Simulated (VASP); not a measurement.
Input of a VASP 6.6.1 run:

The input INCAR:

```
SYSTEM = WSe2
PREC = Accurate ; ENCUT = 520
EDIFF = 1E-6 ; ISMEAR = 0
SIGMA = 0.05 ; LREAL = .False.
LASPH = .True. ; NELM = 80
ALGO = Normal ; ISIF = 2
LWAVE = .False. ; LCHARG = .False.
GGA = PS ; NBANDS = 35
```

The input KPOINTS:

```
regular mesh
0
Gamma
  9 9 2
  0 0 0
```

Contents of POSCAR:

```
WSe2
1.0
   -3.2711504052      0.0000000000      0.0000000000
   -1.6355752026     -2.8328993505      0.0000000000
   -0.3271150405      0.0000000000     13.2206689562
W Se
2 4
Direct
    0.2583333333      0.3333333333      0.7500000000
    0.6416666667      0.6666666667      0.2500000000
    0.3209947152      0.3333333333      0.1233861811
    0.6043280486      0.6666666667      0.6233861811
    0.2956719514      0.3333333333      0.3766138189
    0.5790052848      0.6666666667      0.8766138189
```

Potentials or basis: VASP PAW PBE potentials, release 64 (W_sv, Se).

Launch:

```sh
$ cat potpaw_PBE.64/W_sv/POTCAR potpaw_PBE.64/Se/POTCAR > POTCAR
$ mpirun -np 1 vasp_std > vasp.out
```

Problem. What does it give for the band gap on the k mesh?

Solution. 1.13 eV (least direct gap 1.59 eV).

Problem. Predict the pressure.

Solution. 0.5 GPa.

Stress tensor (GPa, compression positive):
```
0.38 0.02 0.20
0.02 0.40 0.04
0.20 0.04 0.64
```

Caveat: the cell differs from its parent crystal (the part above a cut slid along it); the PAW data sets were made with another functional, which shifts forces and pressure a little; spin-orbit coupling is left out, which moves the levels of the heavy elements. A k mesh can miss the band edges.

The PBEsol single point behind this (6 atoms in its input) took 7.6 min of wall time on one MPI rank of Intel Xeon 8259CL. The host was shared, so the time is rough.
